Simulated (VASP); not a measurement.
# AlSi16C16 (a cell with a defect) in VASP: single point with LDA

Aim: the single point of AlSi16C16 (a cell with a defect) with LDA.

All numbers are computed with VASP 6.6.1; they aren't measurements. Logs are shortened: lines on timing, memory, paths and dates and some standing lists are left out, and cuts for length are marked.

## Step 1: The cell of the first run

The cell holds a defect, 33 atoms: a = 6.188 Å, b = 6.188 Å, c = 10.129 Å, α = 90.00°, β = 90.00°, γ = 120.00°.

## Step 2: Single point, LDA

INCAR

```
PREC = Accurate ; ENCUT = 520
EDIFF = 1E-6 ; ISMEAR = -1
SIGMA = 0.01 ; LREAL = Auto
LASPH = T ; NELM = 120
ALGO = Normal ; ISIF = 2
LWAVE = F ; LCHARG = F
GGA = CA ; NELECT = 130.0
NBANDS = 88 ; GGA_COMPAT = F
```

KPOINTS

```
Automatic mesh
0
Gamma
  1 1 1
  0.25 0.25 0.25
```

POSCAR

```
AlSi16C16
1.0
    6.1879230300      0.0000000600      0.0000000000
   -3.0939615600      5.3588985100      0.0000000000
    0.0000000000      0.0000000000     10.1287833600
Si C Al
16 16 1
Direct
    0.3516296700      0.1796436100      0.9526381700
    0.1704905800      0.3357552200      0.4374825400
    0.0707843700     -0.0814929600      0.6480783700
    0.0020875100      0.0110635600      0.1897563500
    0.3246321400      0.6620241300      0.9433355300
    0.1734582100      0.8272675500      0.4332774600
   -0.0128709300      0.5024221200      0.6868311200
   -0.0017607900      0.5061210700      0.1924542200
    0.7941976100      0.1831595900      0.9524805500
    0.6678051500      0.3303640800      0.4385353200
    0.4751890300     -0.0248004400      0.6829990800
    0.4957515400      0.0001649600      0.1970097100
    0.8325998500      0.6801343200      0.9409534900
    0.6725311900      0.8336894600      0.4361486700
    0.5074856400      0.5108536200      0.6868724600
    0.5028405800      0.5063925800      0.1923475400
    0.3511989000      0.1794676800      0.7562463600
    0.1687675300      0.3437076700      0.2506867900
    0.0070364200      0.0008501000      0.4880625800
   -0.0025918200      0.0221879400     -0.0027122500
    0.3165083700      0.6425817100      0.7584373700
    0.1630974900      0.8379255500      0.2491564900
   -0.0006322100      0.4920183000      0.4999547100
   -0.0061334500      0.5132605600      0.0079846200
    0.7820751300      0.1808861100      0.7651288600
    0.6640269700      0.3362847800      0.2528875400
    0.5084821100     -0.0036662800      0.4970665700
    0.4788110100     -0.0109197600      0.0131636400
    0.8280400400      0.6753551300      0.7564696900
    0.6689019100      0.8391883700      0.2501924900
    0.5048435700      0.4999619400      0.5015342900
    0.5047541600      0.5120088000      0.0068356400
    0.0600112300      0.1722239800      0.8032843100
```

Potentials or basis: VASP PAW LDA potentials, release 64 (Si, C, Al).

Run with:

```
cat potpaw_LDA.64/Si/POTCAR potpaw_LDA.64/C/POTCAR potpaw_LDA.64/Al/POTCAR > POTCAR
mpirun -np 1 vasp_std > vasp.out
```

OUTCAR:

```text
PREC = Accurate
   ENCUT = 520
   EDIFF = 1E-6
   ISMEAR = -1
   LREAL = Auto
   LASPH = T
   NELM = 120
   ISIF = 2
   GGA = CA
   NELECT = 130.0

 ion  position               nearest neighbor table
   1  0.352  0.180  0.953-  28 1.82  32 1.87  20 1.96  17 1.99  33 2.34   9 2.73  16 2.99  12 3.02
                            13 3.04   4 3.05   5 3.07   5 3.12
   2  0.170  0.336  0.437-  23 1.87  19 1.87  18 1.89  31 1.91   6 3.03   4 3.05  16 3.06   8 3.09
                            14 3.09  10 3.09  14 3.09  10 3.09  15 3.11   7 3.15
   3  0.071  0.919  0.648-  19 1.80  29 1.86  17 2.00  33 2.25  11 2.37   7 2.39   6 2.41  14 3.11
                            15 3.14
   4  0.002  0.011  0.190-  18 1.89  30 1.89  22 1.89  20 1.95   1 3.05   2 3.05  14 3.06   8 3.08
                            13 3.08  16 3.08  12 3.09  12 3.10  16 3.11   8 3.11   6 3.12
   5  0.325  0.662  0.943-  21 1.88  32 1.88  28 1.89  24 1.89  33 2.99   8 3.07   1 3.07   9 3.08
                            13 3.09  16 3.09  13 3.10   1 3.12  11 3.13   9 3.14  12 3.14
   6  0.173  0.827  0.433-  22 1.87  19 1.90  27 1.91  23 1.92   3 2.41  12 2.95   8 2.99  11 3.00
                             2 3.03  14 3.07  10 3.09  10 3.10   7 3.11   4 3.12  14 3.12
   7  0.987  0.502  0.687-  23 1.90  21 1.91  29 1.91  25 1.92   3 2.39  33 2.59  11 2.97  15 2.99
                            10 3.04   6 3.11  13 3.13   2 3.15
   8  0.998  0.506  0.192-  22 1.87  24 1.87  18 1.88  26 1.89   6 2.99   9 3.00  10 3.06  16 3.07
                            12 3.07   5 3.07   4 3.08   2 3.09   4 3.11  12 3.12  16 3.12  13 3.13
   9  0.794  0.183  0.952-  28 1.81  24 1.87  25 1.90  20 2.01  33 2.26   1 2.73  12 2.96  13 2.97
                             8 3.00   5 3.08   5 3.14
  10  0.668  0.330  0.439-  26 1.88  23 1.88  27 1.89  31 1.89  12 3.02   7 3.04   8 3.06   6 3.09
                            14 3.09  16 3.09   2 3.09   2 3.09  14 3.10   6 3.10  15 3.11  11 3.12
  11  0.475  0.975  0.683-  25 1.87  27 1.89  17 1.93  21 1.94   3 2.37   7 2.97  15 2.98   6 3.00
                            14 3.09  10 3.12   5 3.13
  12  0.496  0.000  0.197-  22 1.86  28 1.86  30 1.87  26 1.89   6 2.95   9 2.96  10 3.02   1 3.02
                            14 3.04   8 3.07  16 3.08   4 3.09   4 3.10  16 3.11   8 3.12   5 3.14
  13  0.833  0.680  0.941-  29 1.87  32 1.88  24 1.89  20 1.92   9 2.97  33 2.99   1 3.04   4 3.08
                             5 3.09  16 3.10   5 3.10  15 3.11   7 3.13   8 3.13
  14  0.673  0.834  0.436-  27 1.86  19 1.87  30 1.88  31 1.91  16 3.03  12 3.04   4 3.06   6 3.07
                            15 3.07  10 3.09   2 3.09   2 3.09  11 3.09  10 3.10   3 3.11   6 3.12
  15  0.507  0.511  0.687-  29 1.86  31 1.88  21 1.88  17 1.91  33 2.77  11 2.98   7 2.99  14 3.07
                             2 3.11  13 3.11  10 3.11   3 3.14
  16  0.503  0.506  0.192-  30 1.88  26 1.88  32 1.88  18 1.89   1 2.99  14 3.03   2 3.06   8 3.07
                            12 3.08   4 3.08  10 3.09   5 3.09  13 3.10   4 3.11  12 3.11   8 3.12
  17  0.351  0.179  0.756-  33 1.84  15 1.91  11 1.93   1 1.99   3 2.00
  18  0.169  0.344  0.251-   8 1.88  16 1.89   4 1.89   2 1.89
  19  0.007  0.001  0.488-   3 1.80   2 1.87  14 1.87   6 1.90
  20  0.997  0.022  0.997-  13 1.92   4 1.95   1 1.96   9 2.01  33 2.12
  21  0.317  0.643  0.758-   5 1.88  15 1.88   7 1.91  11 1.94  33 2.56
  22  0.163  0.838  0.249-  12 1.86   6 1.87   8 1.87   4 1.89
  23  0.999  0.492  0.500-   2 1.87  10 1.88   7 1.90   6 1.92
  24  0.994  0.513  0.008-   9 1.87   8 1.87  13 1.89   5 1.89
  25  0.782  0.181  0.765-  33 1.79  11 1.87   9 1.90   7 1.92
  26  0.664  0.336  0.253-  16 1.88  10 1.88  12 1.89   8 1.89
  27  0.508  0.996  0.497-  14 1.86  10 1.89  11 1.89   6 1.91
  28  0.479  0.989  0.013-   9 1.81   1 1.82  12 1.86   5 1.89
  29  0.828  0.675  0.756-  15 1.86   3 1.86  13 1.87   7 1.91  33 2.71
  30  0.669  0.839  0.250-  12 1.87  16 1.88  14 1.88   4 1.89
  31  0.505  0.500  0.502-  15 1.88  10 1.89   2 1.91  14 1.91
  32  0.505  0.512  0.007-   1 1.87  16 1.88  13 1.88   5 1.88
  33  0.060  0.172  0.803-  25 1.79  17 1.84  20 2.12   3 2.25   9 2.26   1 2.34  21 2.56   7 2.59
                            29 2.71  15 2.77  13 2.99   5 2.99

  LATTYP: Found a hexagonal cell.
 ALAT       =     6.1879230300
 C/A-ratio  =     1.6368631786

  Lattice vectors:

 A1 = (   6.1879230300,   0.0000000600,   0.0000000000)
 A2 = (  -3.0939615600,   5.3588985100,   0.0000000000)
 A3 = (   0.0000000000,   0.0000000000,  10.1287833600)

Analysis of symmetry for initial positions (statically):
=====================================================================
 Subroutine PRICEL returns:
 Original cell was already a primitive cell.

 Routine SETGRP: Setting up the symmetry group for a
 hexagonal supercell.

 Subroutine GETGRP returns: Found  1 space group operations
 (whereof  1 operations were pure point group operations)
 out of a pool of 24 trial point group operations.

[... 116 lines left out ...]
     0.161605112  0.093302757  0.000000000     1.000000000  0.000000000  0.000000000
    -0.000000002  0.186605511  0.000000000     0.000000000  1.000000000  0.000000000
     0.000000000  0.000000000  0.098728541     0.000000000  0.000000000  1.000000000

  Length of vectors
     0.186605511  0.186605511  0.098728541

  Shift w.r.t. Gamma in fractional coordinates (k-lattice)
     0.250000000  0.250000000  0.250000000

 Subroutine IBZKPT returns following result:
 ===========================================

 Found      6 irreducible k-points:

 Following reciprocal coordinates:
            Coordinates               Weight
  0.250000  0.250000  0.250000      2.000000
 -0.250000  0.500000  0.250000      2.000000
  0.500000  0.250000  0.250000      2.000000
 -0.250000 -0.250000  0.250000      2.000000
  0.250000  0.500000  0.250000      2.000000
  0.500000 -0.250000  0.250000      2.000000
   k-points           NKPTS =      6   k-points in BZ     NKDIM =      6   number of bands    NBANDS=     88
   number of dos      NEDOS =    301   number of ions     NIONS =     33
   total plane-waves  NPLWV = 184320
   dimension x,y,z NGX =    48 NGY =   48 NGZ =   80
   dimension x,y,z NGXF=    96 NGYF=   96 NGZF=  160
   ions per type =              16  16   1
   NGX,Y,Z   is equivalent  to a cutoff of  12.90, 12.90, 13.13 a.u.
   NGXF,Y,Z  is equivalent  to a cutoff of  25.79, 25.79, 26.26 a.u.
 SYSTEM =  unknown system
   PREC   = accura    normal or accurate (medium, high low for compatibility)
   ISTART =      0    job   : 0-new  1-cont  2-samecut
   ICHARG =      2    charge: 1-file 2-atom 10-const
   ISPIN  =      1    spin polarized calculation?
   LNONCOLLINEAR =      F non collinear calculations
   LSORBIT =      F    spin-orbit coupling
   LASPH  =      T    aspherical Exc in radial PAW
   ENCUT  =  520.0 eV  38.22 Ry    6.18 a.u.  11.51 11.51 18.83*2*pi/ulx,y,z
   NELM   =    120;   NELMIN=  2; NELMDL= -5     # of ELM steps
   EDIFF  = 0.1E-05   stopping-criterion for ELM
   LREAL  =      T    real-space projection
   EDIFFG = 0.1E-04   stopping-criterion for IOM
   NSW    =      0    number of steps for IOM
   IBRION =     -1    ionic relax: 0-MD 1-quasi-New 2-CG
   NFREE  =      0    steps in history (QN), initial steepest desc. (CG)
   ISIF   =      2    stress and relaxation
   ISYM   =      2    0-nonsym 1-usesym 2-fastsym
   POTIM  = 0.5000    time-step for ionic-motion
   TEBEG  =    0.0;   TEEND  =   0.0 temperature during run
   PSTRESS=    0.0 pullay stress
   NELECT =     130.0000    total number of electrons
   NUPDOWN=      -1.0000    fix difference up-down
   EMIN   =  10.00;   EMAX   =-10.00  energy-range for DOS
   EFERMI =   0.00;   METHOD = LEGACY
   ISMEAR =    -1;   SIGMA  =   0.01  broadening in eV -4-tet -1-fermi 0-gaus
   EFERMI_NEDOS =   21; number of points for ismear=-14 and -15
   IALGO  =     38    algorithm
   IMIX   =      4    mixing-type and parameters
     AMIX     =   0.40;   BMIX     =  1.00
     AMIX_MAG =   1.60;   BMIX_MAG =  1.00
  volume/ion in A,a.u.               =      10.18        68.68
  Fermi-wavevector in a.u.,A,eV,Ry     =   1.193063  2.254562 19.366523  1.423399
  Thomas-Fermi vector in A             =   2.329086
   LORBIT       =      0    0 simple, 1 ext, 2 COOP (PROOUT), +10 PAW based schemes
   GGA     = CA    functional components
   LHFCALC =     F    Hartree Fock is set to
   AEXX    =    0.0000 exact exchange contribution
   IVDW    =     0    specifies the selected vdW correction
   LEPSILON=     F    determine dielectric tensor
   LRPA    =     F    only Hartree local field effects (RPA)
 non-spin polarized calculation
  energy-cutoff  :      520.00
  volume of cell :      335.88
 maximum number of plane-waves:      9024
 NGX is ok and might be reduce to    48

 number of electron     130.0000000 magnetization

 Free energy of the ion-electron system (eV)
  ---------------------------------------------------
  ext. energy  EPLUGINS =         0.00000000
  ---------------------------------------------------
  free energy    TOTEN  =      -277.76273529 eV

  energy without entropy =     -277.76273529  energy(sigma->0) =     -277.76273529

 E-fermi :  10.3137     XC(G=0): -11.6213

 val. band max:       10.0852521066   @ k =  -0.2500   0.5000   0.2500
 cond. band min:      11.1276103702   @ k =  -0.2500   0.5000   0.2500
 fundamental gap:      1.0423582636
 Fermi energy:        10.3137152448

 k-point     1 :       0.2500    0.2500    0.2500
  band No.  band energies     occupation
      1      -6.4069      2.00000
      2      -5.7574      2.00000
      3      -5.4233      2.00000
      4      -5.2544      2.00000
      5      -4.7979      2.00000
      6      -4.6860      2.00000
[... 469 lines left out ...]
     76      13.5079      0.00000
     77      13.6568      0.00000
 [bands above 77 left out]

------------------------ aborting loop because EDIFF is reached ----------------------------------------

  FORCE on cell =-STRESS in cart. coord.  units (eV):
  Direction    XX          YY          ZZ          XY          YZ          ZX
  --------------------------------------------------------------------------------------
  -------------------------------------------------------------------------------------
  Total       -4.5862699    -22.3490857      0.9081724     -6.5543358      4.7649168     -6.1547896
  in kB      -21.8772368   -106.6086942      4.3321266    -31.2652244     22.7294112    -29.3593254
  external PRESSURE =     -41.3846015 kB  Pullay stress =       0.0000000 kB

 VOLUME and BASIS-vectors are now :
 -----------------------------------------------------------------------------
  energy-cutoff  :      520.00
  volume of cell :      335.88
      direct lattice vectors                 reciprocal lattice vectors
     6.187923030  0.000000060  0.000000000     0.161605112  0.093302757  0.000000000
    -3.093961560  5.358898510  0.000000000    -0.000000002  0.186605511  0.000000000
     0.000000000  0.000000000 10.128783360     0.000000000  0.000000000  0.098728541

 POSITION                                       TOTAL-FORCE (eV/Angst)
 -----------------------------------------------------------------------------------
      1.62005      0.96269      9.64907        -0.068706      0.035448     -0.057865
      0.01617      1.79928      4.43117         0.147586     -0.119123     -0.034470
     -2.40382      4.92219      6.56425         0.082531     -0.056390     -0.084779
     -0.02131      0.05929      1.92200        -0.087119      0.061690      0.018345
     -0.03948      3.54772      9.55484        -0.121111      0.123181      0.026021
     -1.48619      4.43324      4.38857         0.019643     -0.013077      0.055334
[... 25 lines left out ...]
      1.53924      2.74380      0.06924         0.046076     -0.182386      0.097555
     -0.16151      0.92293      8.13629         0.004784     -0.084504      0.214235
 -----------------------------------------------------------------------------------
    total drift:                                0.009644     -0.011030     -0.029731

  FREE ENERGIE OF THE ION-ELECTRON SYSTEM (eV)
  ---------------------------------------------------
  free  energy   TOTEN  =      -277.7627352904 eV

  energy  without entropy=     -277.7627352904  energy(sigma->0) =     -277.76273529
```

Wall time 4.7 min (1 thread of Intel Xeon 8481C, shared host); peak memory 0.39 GiB.

What came out:

- Free energy: -277.7627 eV
- Largest force: 0.465 eV/Å

Forces on the atoms (eV/Å):
```
Si  -0.069  0.035 -0.058
Si   0.148 -0.119 -0.034
Si   0.083 -0.056 -0.085
Si  -0.087  0.062  0.018
Si  -0.121  0.123  0.026
Si   0.020 -0.013  0.055
Si  -0.048 -0.086 -0.027
Si  -0.124  0.091  0.010
Si  -0.109  0.096  0.091
Si   0.158 -0.064  0.030
Si   0.005  0.043  0.023
Si  -0.098  0.051 -0.044
Si  -0.037  0.068 -0.041
Si   0.133 -0.028 -0.007
Si   0.122 -0.028 -0.081
Si  -0.117  0.070 -0.040
C    0.151 -0.252  0.097
C    0.154 -0.148  0.037
C   -0.074 -0.001 -0.020
C    0.050 -0.017 -0.005
C   -0.050  0.097  0.016
C    0.159 -0.140 -0.015
C   -0.299  0.107  0.041
C   -0.012 -0.156 -0.105
C   -0.301  0.335 -0.116
C    0.153 -0.044 -0.086
C   -0.133  0.130  0.061
C    0.226  0.054 -0.058
C    0.101  0.096 -0.034
C    0.132 -0.113  0.022
C   -0.165  0.074  0.017
C    0.046 -0.182  0.098
Al   0.005 -0.085  0.214
```

Levels at points of the mesh, in eV from the Fermi level:
```tsv
k point	band 61	band 62	band 63	band 64	band 65	band 66	band 67	band 68	band 69	band 70
(0.25, 0.25, 0.25)	-3.15	-3.07	-2.71	-2.30	-0.47	0.98	1.43	1.51	1.80	2.17
```

Caveat: the k points lie up to 0.59 Å⁻¹ apart; the cell carries a net charge on a neutralising background, which shifts energy and pressure; the cell is charged against a uniform background, so pressure and absolute levels hang on convention.
